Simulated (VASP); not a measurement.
**Hf7SiO15 (a cell with a defect): single point with PBE**

System: Hf7SiO15 (a cell with a defect).

```xyz
23
Lattice="0.0000 5.0697 5.1017 5.2943 0.0000 5.1017 5.2943 5.0697 0.0000" Properties=species:S:1:pos:R:3 pbc="T T T"
Hf    0.1966    1.2944    1.1989
Hf    7.8960    6.2538    3.7463
Hf    7.6969    6.2574    8.7635
Hf    2.7629    3.6518    1.2475
Hf    2.7146    3.6622    6.2848
Hf    5.0878    3.7088    3.7729
Hf   10.4423    8.5771    9.0560
Si    5.9232    6.5904    5.9690
O     2.1006    0.3443    1.9688
O     6.8811    5.4700    6.9035
O     6.0106    5.4664    4.5674
O     6.0505    5.2639    9.6367
O     3.6032    2.6180    2.7467
O     9.0118    7.7213    7.7666
O     4.1810    2.4097    5.1774
O     4.4317    7.3395    5.4365
O     6.8705    2.6478    4.8729
O     6.8733    7.6507    4.9649
O     1.0378    2.8044    2.3632
O     6.2859    7.7761    7.2984
O     4.3652    4.9387    2.0766
O     8.7749    4.6548    4.5273
O     3.3935    4.7741    4.6149
```

- Program: VASP 6.6.1
- Task: single point
- Functional: PBE
- Potentials or basis: VASP PAW PBE potentials, release 64 (Hf_pv, Si, O)
- Cutoff: 520 eV
- k mesh: 1 × 1 × 1
- Occupations: fermi-dirac, width 0.01 eV
- Spin: no spin polarisation

```
Largest force : 0.181 eV/Å
```

Forces in eV/Å, atoms in the order of the input:
```
Hf   0.022  0.025 -0.046
Hf  -0.040  0.051 -0.011
Hf  -0.068 -0.016  0.055
Hf   0.059 -0.047  0.027
Hf  -0.039 -0.048 -0.082
Hf  -0.155 -0.014 -0.014
Hf  -0.016 -0.041  0.058
Si  -0.011  0.000  0.001
O   -0.003 -0.039  0.048
O    0.120 -0.067  0.091
O    0.040 -0.100 -0.110
O    0.020 -0.005  0.010
O   -0.042  0.049  0.025
O   -0.031  0.043  0.022
O    0.053  0.037  0.020
O   -0.056  0.146 -0.091
O    0.026 -0.045  0.015
O    0.091  0.058 -0.049
O   -0.040 -0.038 -0.015
O    0.058  0.078  0.086
O    0.037 -0.011 -0.019
O   -0.004  0.002 -0.005
O   -0.022 -0.017 -0.017
```

Levels at points of the mesh, in eV from the Fermi level:
```
           k point  band 79  band 80  band 81  band 82  band 83  band 84
(0.00, 0.00, 0.00)    -0.66    -0.34    -0.28     3.35     4.11     4.32
```

Wall time 47 s on 1 thread of Intel(R) Xeon(R) 6975P-C (Granite Rapids), with other jobs on the host, peak memory 0.41 GiB.

Caveat: the k points lie up to 1.06 Å⁻¹ apart; the cell carries a net charge on a neutralising background, which shifts energy and pressure; the cell is charged against a uniform background, so pressure and absolute levels hang on convention; spin-orbit coupling is left out, which moves the levels of the heavy elements.
